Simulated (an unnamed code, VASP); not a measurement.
# One calculation of CoBr3, two programs

```xyz
4
Lattice="5.0232 0.0000 0.0000 0.0000 5.0232 0.0000 0.0000 0.0000 5.0232" Properties=species:S:1:pos:R:3 pbc="T T T"
Co    0.0000    0.0000    0.0000
Br    2.5116    0.0000    0.0000
Br    0.0000    0.0000    2.5116
Br    0.0000    2.5116    0.0000
```

Alike in both runs: task single point; functional PBE; k mesh 6 × 6 × 6; occupations gaussian, width 0.05 eV; collinear spin; Hubbard terms Co d U = 3.3 eV.

```csv
,VASP,unnamed code
version,VASP 6.6.1,unnamed code
potentials or method,"VASP PAW PBE potentials, release 64 (Co, Br)","scalar-relativistic, plane waves, PAW"
plane-wave cutoff (eV),520,420
valence electrons in the cell,30,38
```

VASP gave:

* gap on the k mesh at the Fermi level (eV): none
* pressure (GPa): 0.3
* net moment per atom (μB): 0.65
* size of the moment on the site where the two differ most (μB): 2.14

Question: What did the unnamed code give for the same quantities?

Answer: gap on the k mesh at the Fermi level (eV): none; pressure (GPa): 1.6; net moment per atom (μB): 0.55; size of the moment on the site where the two differ most (μB): 2.46.

Site moments also hang on the region over which each program counts them. The programs project onto different local orbitals, so the same U acts differently, and such runs can settle in different states. A gap of «none» marks a metal or a gap that the smearing closes. VASP's potentials hold 30 valence electrons a cell and the unnamed code's 38, so a difference there can come from the potentials and not from the codes. The unnamed code's warnings: filled band counts differ across k points, symmetry narrowed by occupation matrices.

Cost of the runs:

- unnamed code: 31 s of wall time on 2 threads of an Arm Neoverse V2, started by `dft run input.yaml --threads 2 --pin off --max-ram 2662MiB --backend cpu --events-out ev --progress --plain --runs-dir out`.

Each run was timed once on a host shared with other jobs, which can slow it. A time includes anything else that the run computed. The unnamed code was a development build.
